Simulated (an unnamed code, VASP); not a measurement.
**Ti in VASP and in the unnamed code**

```
Ti
1.0
    -1.64100    1.64100    1.66562
     1.64100   -1.64100    1.66562
     1.64100    1.64100   -1.66562
Ti
1
Cartesian
  0.0000 0.0000 0.0000
```

Change from the starting cell: strain +0.000 along x and y, +0.015 along z, atoms carried along.

Alike in both runs: task single point; functional r2SCAN; k mesh 20 × 20 × 20; occupations gaussian, width 0.15 eV; no spin polarisation.

|  | VASP | unnamed code |
| --- | --- | --- |
| version | VASP 6.6.1 | unnamed code |
| potentials or method | VASP PAW PBE potentials, release 64 (Ti_sv) | scalar-relativistic, plane waves, PAW |
| plane-wave cutoff (eV) | 520 | 500 |
| valence electrons in the cell | 12 | 12 |

|  | VASP | unnamed code | unnamed code less VASP |
| --- | --- | --- | --- |
| gap on the k mesh at the Fermi level (eV) | none | none | - |
| pressure (GPa) | -4.0 | -4.3 | -0.25 |
| traceless stress, the component that is largest in VASP (GPa) | 0.39 | 0.39 | -0.004 |

VASP's potentials were made for PBE, not for r2SCAN. A gap of «none» marks a metal or a gap that the smearing closes.

How long it took:

|  | VASP | unnamed code |
| --- | --- | --- |
| wall time | not given | 11 s |
| run on | 1 core | 1 thread |
| processor | AMD EPYC 7R43 (Zen 3) | AMD EPYC 7R43 (Zen 3) |
| launch command | `mpirun -np 1 vasp_std > vasp.out` | `dft run input.yaml --threads 1 --pin off --max-ram 2560MiB --backend cpu --events-out ev --progress --plain --runs-dir out` |

Each run was timed once on a shared host, so it is rough. A run may also have computed things that aren't shown. The unnamed code was a development build.
